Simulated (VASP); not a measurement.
Runs of VASP 6.6.1 on NbSi. The structure is that of space group Fm-3m (No. 225), or close to it. The cells are those of the table. 

| task | level | cell | k mesh | cutoff (eV) | smearing | gap on the mesh (eV) | pressure (GPa) |
| --- | --- | --- | --- | --- | --- | --- | --- |
| single point | PBE | a = 3.640 Å, angles 60.0°, 2 atoms | 9 × 9 × 9 | 520 | fermi-dirac 0.05 eV | none | -0.1 |
| single point | PBEsol | a = 3.484 Å, angles 60.0°, 2 atoms | 9 × 9 × 9 | 520 | fermi-dirac 0.05 eV | none | (b) |
| single point | PBE | a = 3.616 Å, angles 60.0°, 2 atoms | 9 × 9 × 9 | 520 | fermi-dirac 0.05 eV | none | (a) |
| relaxation of cell and atoms | PBEsol | relaxed to 5 GPa from a = 3.640 Å, angles 60.0°, 2 atoms | 9 × 9 × 9 | 600 | fermi-dirac 0.05 eV | none | 5.0 |
| single point | PBEsol | a = 3.591 Å, angles 60.0°, 2 atoms | 9 × 9 × 9 | 520 | fermi-dirac 0.05 eV | none | 1.9 |
| electric field gradients | PBE | a = 3.640 Å, angles 60.0°, 2 atoms | 9 × 9 × 9 | 520 | fermi-dirac 0.05 eV | none | -0.2 |
| single point | PBE | a = 3.711 Å, angles 60.0°, 2 atoms | 9 × 9 × 9 | 520 | fermi-dirac 0.05 eV | none | -8.0 |
| single point | PBE | a = 3.640 Å, angles 60.0°, 2 atoms | 5 × 5 × 5 | 500 | fermi-dirac 0.03 eV | none | 0.1 |
| relaxation of cell and atoms | PBEsol | relaxed to 20 GPa from a = 3.640 Å, angles 60.0°, 2 atoms | 9 × 9 × 9 | 600 | fermi-dirac 0.05 eV | none | 20.0 |
| single point | PBE | a = 3.688 Å, angles 60.0°, 2 atoms | 9 × 9 × 9 | 520 | fermi-dirac 0.05 eV | none | -5.6 |
| single point | PBEsol | a = 3.605 Å, angles 60.0°, 2 atoms | 9 × 9 × 9 | 520 | fermi-dirac 0.05 eV | none | -0.1 |

Alike in all rows: potentials or basis VASP PAW PBE potentials, release 64 (Nb_sv, Si); no spin polarisation.

Fill in the values left out.

(a) 3.0; (b) 19.9.

Caveats: some runs use coarse meshes; the PAW data sets were made with another functional, which shifts forces and pressure a little (some runs); the cell is relaxed towards a set pressure, so the enthalpy falls and the energy may rise (some runs).

A k mesh can miss the band edges, and the runs leave out spin-orbit coupling on Nb.

A gap of «none» marks levels without a gap at the run's occupations.

Timing: 11 timed runs behind this (inputs of 2 atoms) needed 4.6 s to 3.1 min of wall time each (median 32 s), on one MPI rank of various AMD EPYC and Intel Xeon processors. For example: PBE single point (5 runs), 4.6 s to 3.1 min each; PBEsol single point (3 runs), 32 to 40 s each; PBEsol cell relaxation (2 runs), 1.9 to 2.7 min each. Launch command: `mpirun -np 1 vasp_std > vasp.out`. The times give a sense of scale, and aren't a controlled comparison. The hosts were shared with other jobs, which can slow a run.
